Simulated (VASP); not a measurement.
# Be (Fm-3m) in VASP: notebook

Runs on Be. Level: PBEsol. Tasks: single point.

Everything below comes from runs of VASP 6.6.1. Logs are shortened: lines on timing, memory, paths and dates and some standing lists are left out, and cuts for length are marked.

## (1) The cell of the first run

Symmetry: Fm-3m, No. 225, cubic system. Conventional cell: a = 3.164 Å, b = 3.164 Å, c = 3.164 Å, α = 90.00°, β = 90.00°, γ = 90.00°. Within 3.0 Å of Be (site symmetry m-3m) lie 12 Be at 2.24 Å.

This isn't the form of Be at room conditions, which is hcp.

## (2) Single point, PBEsol

File INCAR:

```
PREC = Accurate ; ENCUT = 600
EDIFF = 1E-6 ; ISMEAR = -1
SIGMA = 0.05 ; LREAL = False
LASPH = True ; NELM = 120
ALGO = Normal ; ISIF = 2
LWAVE = False ; LCHARG = False
GGA = PS ; NBANDS = 7
GGA_COMPAT = False
```

File KPOINTS:

```
Automatic mesh
0
Gamma
  25 25 25
```

File POSCAR:

```
Be
1.0
    0.0000000000      1.5818105904      1.5818105904
    1.5818105904      0.0000000000      1.5818105904
    1.5818105904      1.5818105904      0.0000000000
Be
1
Direct
    0.0000000000      0.0000000000      0.0000000000
```

Potentials or basis: VASP PAW PBE potentials, release 64 (Be).

Launch:

```sh
cat potpaw_PBE.64/Be/POTCAR > POTCAR
mpirun -np 1 vasp_std > vasp.out
```

OUTCAR:

```text
PREC = Accurate
   ENCUT = 600
   EDIFF = 1E-6
   ISMEAR = -1
   LREAL = False
   LASPH = True
   NELM = 120
   ISIF = 2
   GGA = PS

 ion  position               nearest neighbor table
   1  0.000  0.000  0.000-

  LATTYP: Found a face centered cubic cell.
 ALAT       =     3.1636211808

  Lattice vectors:

 A1 = (   0.0000000000,   1.5818105904,   1.5818105904)
 A2 = (   1.5818105904,   0.0000000000,   1.5818105904)
 A3 = (   1.5818105904,   1.5818105904,   0.0000000000)

Analysis of symmetry for initial positions (statically):
=====================================================================
 Subroutine PRICEL returns:
 Original cell was already a primitive cell.

 Routine SETGRP: Setting up the symmetry group for a
 face centered cubic supercell.

 Subroutine GETGRP returns: Found 48 space group operations
 (whereof 48 operations were pure point group operations)
 out of a pool of 48 trial point group operations.

The static configuration has the point symmetry O_h .

Analysis of symmetry for dynamics (positions and initial velocities):
=====================================================================
 Subroutine PRICEL returns:
 Original cell was already a primitive cell.

 Routine SETGRP: Setting up the symmetry group for a
 face centered cubic supercell.

 Subroutine GETGRP returns: Found 48 space group operations
 (whereof 48 operations were pure point group operations)
 out of a pool of 48 trial point group operations.

The dynamic configuration has the point symmetry O_h .

 Subroutine INISYM returns: Found 48 space group operations
 (whereof 48 operations are pure point group operations),
 and found     1 'primitive' translations

----------------------------------------------------------------------------------------

                                     Primitive cell

  volume of cell :       7.9158

  direct lattice vectors                    reciprocal lattice vectors
     0.000000000  1.581810590  1.581810590    -0.316093471  0.316093471  0.316093471
     1.581810590  0.000000000  1.581810590     0.316093471 -0.316093471  0.316093471
     1.581810590  1.581810590  0.000000000     0.316093471  0.316093471 -0.316093471

  length of vectors
     2.237017990  2.237017990  2.237017990     0.547489952  0.547489952  0.547489952

  position of ions in fractional coordinates (direct lattice)
     0.000000000  0.000000000  0.000000000

  ion indices of the primitive-cell ions
   primitive index   ion index
                 1           1

----------------------------------------------------------------------------------------

 KPOINTS: Automatic mesh

Automatic generation of k-mesh.
 Grid dimensions read from file:
 generate k-points for:   25   25   25

 Generating k-lattice:

  Cartesian coordinates                     Fractional coordinates (reciprocal lattice)
    -0.012643739  0.012643739  0.012643739     0.040000000  0.000000000  0.000000000
     0.012643739 -0.012643739  0.012643739     0.000000000  0.040000000  0.000000000
     0.012643739  0.012643739 -0.012643739     0.000000000  0.000000000  0.040000000

  Length of vectors
     0.021899598  0.021899598  0.021899598

  Shift w.r.t. Gamma in fractional coordinates (k-lattice)
     0.000000000  0.000000000  0.000000000

 Subroutine IBZKPT returns following result:
 ===========================================

 Found    455 irreducible k-points:

 Following reciprocal coordinates:
            Coordinates               Weight
  0.000000  0.000000  0.000000      1.000000
  0.040000  0.000000  0.000000      8.000000
  0.080000  0.000000  0.000000      8.000000
  0.120000  0.000000  0.000000      8.000000
  0.160000  0.000000  0.000000      8.000000
  0.200000  0.000000  0.000000      8.000000
[... 16 lines left out ...]
  0.400000  0.040000  0.000000     24.000000
  0.440000  0.040000  0.000000     24.000000
 [... further k-points ...]
   k-points           NKPTS =    455   k-points in BZ     NKDIM =    455   number of bands    NBANDS=      7
   number of dos      NEDOS =    301   number of ions     NIONS =      1
   total plane-waves  NPLWV =   5832
   dimension x,y,z NGX =    18 NGY =   18 NGZ =   18
   dimension x,y,z NGXF=    36 NGYF=   36 NGZF=   36
   ions per type =               1
   NGX,Y,Z   is equivalent  to a cutoff of  13.38, 13.38, 13.38 a.u.
   NGXF,Y,Z  is equivalent  to a cutoff of  26.75, 26.75, 26.75 a.u.
 SYSTEM =  unknown system
   PREC   = accura    normal or accurate (medium, high low for compatibility)
   ISTART =      0    job   : 0-new  1-cont  2-samecut
   ICHARG =      2    charge: 1-file 2-atom 10-const
   ISPIN  =      1    spin polarized calculation?
   LNONCOLLINEAR =      F non collinear calculations
   LSORBIT =      F    spin-orbit coupling
   LASPH  =      T    aspherical Exc in radial PAW
   ENCUT  =  600.0 eV  44.10 Ry    6.64 a.u.   4.47  4.47  4.47*2*pi/ulx,y,z
   NELM   =    120;   NELMIN=  2; NELMDL= -5     # of ELM steps
   EDIFF  = 0.1E-05   stopping-criterion for ELM
   LREAL  =      F    real-space projection
   EDIFFG = 0.1E-04   stopping-criterion for IOM
   NSW    =      0    number of steps for IOM
   IBRION =     -1    ionic relax: 0-MD 1-quasi-New 2-CG
   NFREE  =      0    steps in history (QN), initial steepest desc. (CG)
   ISIF   =      2    stress and relaxation
   ISYM   =      2    0-nonsym 1-usesym 2-fastsym
   POTIM  = 0.5000    time-step for ionic-motion
   TEBEG  =    0.0;   TEEND  =   0.0 temperature during run
   PSTRESS=    0.0 pullay stress
   NELECT =       2.0000    total number of electrons
   NUPDOWN=      -1.0000    fix difference up-down
   EMIN   =  10.00;   EMAX   =-10.00  energy-range for DOS
   EFERMI =   0.00;   METHOD = LEGACY
   ISMEAR =    -1;   SIGMA  =   0.05  broadening in eV -4-tet -1-fermi 0-gaus
   EFERMI_NEDOS =   21; number of points for ismear=-14 and -15
   IALGO  =     38    algorithm
   IMIX   =      4    mixing-type and parameters
     AMIX     =   0.40;   BMIX     =  1.00
     AMIX_MAG =   1.60;   BMIX_MAG =  1.00
  volume/ion in A,a.u.               =       7.92        53.42
  Fermi-wavevector in a.u.,A,eV,Ry     =   1.034952  1.955776 14.573559  1.071126
  Thomas-Fermi vector in A             =   2.169272
   LORBIT       =      0    0 simple, 1 ext, 2 COOP (PROOUT), +10 PAW based schemes
   GGA     = PS    functional components
   LHFCALC =     F    Hartree Fock is set to
   AEXX    =    0.0000 exact exchange contribution
   IVDW    =     0    specifies the selected vdW correction
   LEPSILON=     F    determine dielectric tensor
   LRPA    =     F    only Hartree local field effects (RPA)
 non-spin polarized calculation
  energy-cutoff  :      600.00
  volume of cell :        7.92
 maximum number of plane-waves:       278
 NGX is ok and might be reduce to    18

 number of electron       2.0000000 magnetization

 Free energy of the ion-electron system (eV)
  ---------------------------------------------------
  ext. energy  EPLUGINS =         0.00000000
  ---------------------------------------------------
  free energy    TOTEN  =        -3.91900814 eV

  energy without entropy =       -3.91788376  energy(sigma->0) =       -3.91844595

 E-fermi :   7.5552     XC(G=0): -10.6078

 val. band max:        7.5445140132   @ k =  -0.4800   0.0400   0.0000
 cond. band min:       7.5624926533   @ k =  -0.3600   0.3600   0.0400
 fundamental gap:      0.0179786401
 Fermi energy:         7.5552057444

 k-point     1 :       0.0000    0.0000    0.0000
  band No.  band energies     occupation
      1      -4.3348      2.00000
      2      26.8624      0.00000
      3      26.8624      0.00000
      4      26.8624      0.00000
      5      36.5263      0.00000
      6      36.5263      0.00000
      7      36.5263      0.00000

 k-point     2 :       0.0400    0.0000    0.0000
  band No.  band energies     occupation
      1      -4.2820      2.00000
      2      26.4315      0.00000
      3      26.7696      0.00000
      4      26.7696      0.00000
      5      35.7373      0.00000
      6      36.7052      0.00000
      7      36.7052      0.00000

 k-point     3 :       0.0800    0.0000    0.0000
  band No.  band energies     occupation
      1      -4.1235      2.00000
      2      25.2178      0.00000
      3      26.5163      0.00000
      4      26.5163      0.00000
      5      34.9651      0.00000
      6      37.1932      0.00000
      7      37.1932      0.00000

 k-point     4 :       0.1200    0.0000    0.0000
  band No.  band energies     occupation
      1      -3.8595      2.00000
      2      23.4573      0.00000
      3      26.1597      0.00000
      4      26.1597      0.00000
      5      34.7171      0.00000
      6      37.8339      0.00000
      7      37.8339      0.00000

 k-point     5 :       0.1600    0.0000    0.0000
  band No.  band energies     occupation
      1      -3.4901      2.00000
      2      21.4184      0.00000
      3      25.7597      0.00000
      4      25.7597      0.00000
      5      34.8675      0.00000
      6      38.3004      0.00000
      7      38.3004      0.00000

 k-point     6 :       0.2000    0.0000    0.0000
  band No.  band energies     occupation
      1      -3.0160      2.00000
      2      19.2856      0.00000
      3      25.3621      0.00000
      4      25.3621      0.00000
      5      35.2722      0.00000
      6      38.1572      0.00000
      7      38.1572      0.00000

 k-point     7 :       0.2400    0.0000    0.0000
  band No.  band energies     occupation
      1      -2.4387      2.00000
      2      17.1630      0.00000
      3      24.9967      0.00000
      4      24.9967      0.00000
      5      35.8053      0.00000
      6      37.4434      0.00000
      7      37.4434      0.00000
[... 121 lines left out ...]
 k-point    20 :       0.2800    0.0400    0.0000
  band No.  band energies     occupation
      1      -1.9498      2.00000
      2      15.8073      0.00000
      3      23.9465      0.00000
      4      25.3392      0.00000
      5      34.5037      0.00000
      6      36.9933      0.00000
      7      37.7947      0.00000

 k-point    21 :       0.3200    0.0400    0.0000
  band No.  band energies     occupation
      1      -1.2099      2.00000
      2      13.8250      0.00000
      3      23.7198      0.00000
      4      24.9854      0.00000
      5      33.8610      0.00000
      6      36.8543      0.00000
      7      37.5178      0.00000

 k-point    22 :       0.3600    0.0400    0.0000
  band No.  band energies     occupation
      1      -0.3874      2.00000
      2      11.9732      0.00000
      3      23.5775      0.00000
      4      24.6560      0.00000
      5      33.2305      0.00000
      6      35.9770      0.00000
      7      37.7448      0.00000

 k-point    23 :       0.4000    0.0400    0.0000
  band No.  band energies     occupation
      1       0.4897      2.00000
      2      10.2938      0.00000
      3      23.5175      0.00000
      4      24.3546      0.00000
      5      32.7417      0.00000
      6      35.2219      0.00000
      7      37.4778      0.00000

 k-point    24 :       0.4400    0.0400    0.0000
  band No.  band energies     occupation
      1       1.3556      2.00000
      2       8.8614      0.00000
      3      23.5352      0.00000
      4      24.0840      0.00000
      5      32.4334      0.00000
      6      34.6205      0.00000
      7      37.1965      0.00000

 [... further k-points ...]

------------------------ aborting loop because EDIFF is reached ----------------------------------------

  FORCE on cell =-STRESS in cart. coord.  units (eV):
  Direction    XX          YY          ZZ          XY          YZ          ZX
  --------------------------------------------------------------------------------------
  -------------------------------------------------------------------------------------
  Total       -0.0680143     -0.0680143     -0.0680143      0.0000000      0.0000000      0.0000000
  in kB      -13.7663040    -13.7663040    -13.7663040      0.0000000      0.0000000      0.0000000
  external PRESSURE =     -13.7663040 kB  Pullay stress =       0.0000000 kB

 VOLUME and BASIS-vectors are now :
 -----------------------------------------------------------------------------
  energy-cutoff  :      600.00
  volume of cell :        7.92
      direct lattice vectors                 reciprocal lattice vectors
     0.000000000  1.581810590  1.581810590    -0.316093471  0.316093471  0.316093471
     1.581810590  0.000000000  1.581810590     0.316093471 -0.316093471  0.316093471
     1.581810590  1.581810590  0.000000000     0.316093471  0.316093471 -0.316093471

 POSITION                                       TOTAL-FORCE (eV/Angst)
 -----------------------------------------------------------------------------------
      0.00000      0.00000      0.00000         0.000000      0.000000     -0.000000
 -----------------------------------------------------------------------------------
    total drift:                                0.000000     -0.000000     -0.000000

  FREE ENERGIE OF THE ION-ELECTRON SYSTEM (eV)
  ---------------------------------------------------
  free  energy   TOTEN  =        -3.9190081363 eV

  energy  without entropy=       -3.9178837633  energy(sigma->0) =       -3.91844595
```

Run time: 18 s. Hardware: 1 thread of Intel Xeon 8481C, shared host; peak memory 0.13 GiB.

What came out:

```yaml
Free_energy: -3.9190 eV
Pressure: -1.4 GPa
Band_gap_on_the_k_mesh: zero (bands 1 and 2 overlap by 0.80 eV)
```

Levels at points of the mesh, in eV from the Fermi level:
```csv
k point,band 1,band 2,band 3,band 4,band 5,band 6
"(0.00, 0.00, 0.00)",-11.89,19.31,19.31,19.31,28.97,28.97
```

Caveat: the PAW data sets were made with another functional, which shifts forces and pressure a little.

## (3) Single point, PBEsol

This run uses another cell than the first one, of 7.68 Å³/atom.

File INCAR:

```
SYSTEM = Be
PREC = Accurate ; ENCUT = 600
EDIFF = 1E-6 ; ISMEAR = -1
SIGMA = 0.05 ; LREAL = .FALSE.
LASPH = .TRUE. ; NELM = 120
ALGO = Normal ; ISIF = 2
LWAVE = .FALSE. ; LCHARG = .FALSE.
GGA = PS ; NBANDS = 7
GGA_COMPAT = .FALSE.
```

File KPOINTS:

```
Automatic mesh
0
G
  25 25 25
  0 0 0
```

File POSCAR:

```
Be
1.0
    0.0000000000      1.5660701374      1.5660701374
    1.5660701374      0.0000000000      1.5660701374
    1.5660701374      1.5660701374      0.0000000000
Be
1
Direct
    0.0000000000      0.0000000000      0.0000000000
```

Potentials or basis: VASP PAW PBE potentials, release 64 (Be).

Launch:

```sh
cat potpaw_PBE.64/Be/POTCAR > POTCAR
mpirun -np 1 vasp_std > vasp.out
```

OUTCAR:

```text
SYSTEM = Be
   PREC = Accurate
   ENCUT = 600
   EDIFF = 1E-6
   ISMEAR = -1
   LREAL = .FALSE.
   LASPH = .TRUE.
   NELM = 120
   ISIF = 2
   GGA = PS

 ion  position               nearest neighbor table
   1  0.000  0.000  0.000-

  LATTYP: Found a face centered cubic cell.
 ALAT       =     3.1321402748

  Lattice vectors:

 A1 = (   0.0000000000,   1.5660701374,   1.5660701374)
 A2 = (   1.5660701374,   0.0000000000,   1.5660701374)
 A3 = (   1.5660701374,   1.5660701374,   0.0000000000)

Analysis of symmetry for initial positions (statically):
=====================================================================
 Subroutine PRICEL returns:
 Original cell was already a primitive cell.

 Routine SETGRP: Setting up the symmetry group for a
 face centered cubic supercell.

 Subroutine GETGRP returns: Found 48 space group operations
 (whereof 48 operations were pure point group operations)
 out of a pool of 48 trial point group operations.

The static configuration has the point symmetry O_h .

Analysis of symmetry for dynamics (positions and initial velocities):
[... 158 lines left out ...]

 val. band max:        7.8340032816   @ k =  -0.2800   0.4400   0.1600
 cond. band min:       7.8465325978   @ k =  -0.2800   0.4400   0.2000
 fundamental gap:      0.0125293163
 Fermi energy:         7.8378068331

 k-point     1 :       0.0000    0.0000    0.0000
  band No.  band energies     occupation
      1      -4.2520      2.00000
      2      27.5898      0.00000
      3      27.5898      0.00000
      4      27.5898      0.00000
      5      37.3383      0.00000
      6      37.3383      0.00000
      7      37.3383      0.00000
[... 221 lines left out ...]
 k-point    24 :       0.4400    0.0400    0.0000
  band No.  band energies     occupation
      1       1.4897      2.00000
      2       9.2116      0.00000
      3      24.1735      0.00000
      4      24.7438      0.00000
      5      33.1508      0.00000
      6      35.3936      0.00000
      7      38.0075      0.00000

 [... further k-points ...]

------------------------ aborting loop because EDIFF is reached ----------------------------------------

  FORCE on cell =-STRESS in cart. coord.  units (eV):
  Direction    XX          YY          ZZ          XY          YZ          ZX
  --------------------------------------------------------------------------------------
  -------------------------------------------------------------------------------------
  Total        0.1065006      0.1065006      0.1065006      0.0000000      0.0000000     -0.0000000
  in kB       22.2125844     22.2125844     22.2125844      0.0000000      0.0000000     -0.0000000
  external PRESSURE =      22.2125844 kB  Pullay stress =       0.0000000 kB

 VOLUME and BASIS-vectors are now :
 -----------------------------------------------------------------------------
  energy-cutoff  :      600.00
  volume of cell :        7.68
      direct lattice vectors                 reciprocal lattice vectors
     0.000000000  1.566070137  1.566070137    -0.319270503  0.319270503  0.319270503
     1.566070137  0.000000000  1.566070137     0.319270503 -0.319270503  0.319270503
     1.566070137  1.566070137  0.000000000     0.319270503  0.319270503 -0.319270503

 POSITION                                       TOTAL-FORCE (eV/Angst)
 -----------------------------------------------------------------------------------
      0.00000      0.00000      0.00000        -0.000000      0.000000     -0.000000
 -----------------------------------------------------------------------------------
    total drift:                                0.000000      0.000000     -0.000000

  FREE ENERGIE OF THE ION-ELECTRON SYSTEM (eV)
  ---------------------------------------------------
  free  energy   TOTEN  =        -3.9184519014 eV

  energy  without entropy=       -3.9175062018  energy(sigma->0) =       -3.91797905
```

OSZICAR:

```text
N       E                     dE             d eps       ncg     rms          rms(c)
DAV:   1    -0.232325364825E+01   -0.23233E+01   -0.12183E+03  6762   0.264E+02
DAV:   2    -0.392998180776E+01   -0.16067E+01   -0.15293E+01  8729   0.293E+01
DAV:   3    -0.393287766853E+01   -0.28959E-02   -0.28957E-02  7672   0.112E+00
DAV:   4    -0.393287815681E+01   -0.48828E-06   -0.48756E-06  9702   0.143E-02
DAV:   5    -0.393287815677E+01    0.34483E-10   -0.13922E-10  7686   0.354E-05    0.833E-01
DAV:   6    -0.392246394687E+01    0.10414E-01   -0.91119E-04  7182   0.338E-01    0.509E-01
DAV:   7    -0.391845589520E+01    0.40081E-02   -0.93927E-04  6958   0.340E-01    0.957E-03
DAV:   8    -0.391845126932E+01    0.46259E-05   -0.11807E-06  8694   0.958E-03    0.353E-03
DAV:   9    -0.391845190139E+01   -0.63208E-06   -0.23989E-07  7042   0.313E-03
   1 F= -.39184519E+01 E0= -.39179791E+01  d E =-.945700E-03
```

stdout:

```text
POSCAR found type information on POSCAR Be
 POSCAR found :  1 types and       1 ions
 scaLAPACK will be used
 -----------------------------------------------------------------------------
|                                                                             |
|                                                                             |
|     You enforced a specific xc type in the INCAR file but a different       |
|     I HOPE YOU KNOW WHAT YOU ARE DOING!                                     |
|                                                                             |
 -----------------------------------------------------------------------------

 LDA part: xc-table for (Slater+PW92), standard interpolation
 POSCAR, INCAR and KPOINTS ok, starting setup
 FFT: planning ... GRIDC
 FFT: planning ... GRID_SOFT
 FFT: planning ... GRID
 WAVECAR not read
 entering main loop
```

Wall time 11 s (1 thread of Intel Xeon 8481C, shared host); peak memory 0.14 GiB.

What came out:

* Free energy: -3.9185 eV
* Pressure: 2.2 GPa
* Band gap on the k mesh: zero (bands 1 and 2 overlap by 0.82 eV)

Levels at points of the mesh, in eV from the Fermi level:
| k point | band 1 | band 2 | band 3 | band 4 | band 5 |
| --- | --- | --- | --- | --- | --- |
| (0.00, 0.00, 0.00) | -12.09 | 19.75 | 19.75 | 19.75 | 29.50 |

Caveat: the PAW data sets were made with another functional, which shifts forces and pressure a little.

(Part 1 of 2 ends here.)

The gap in the log of VASP goes by the Fermi energy; the results here count the filled bands.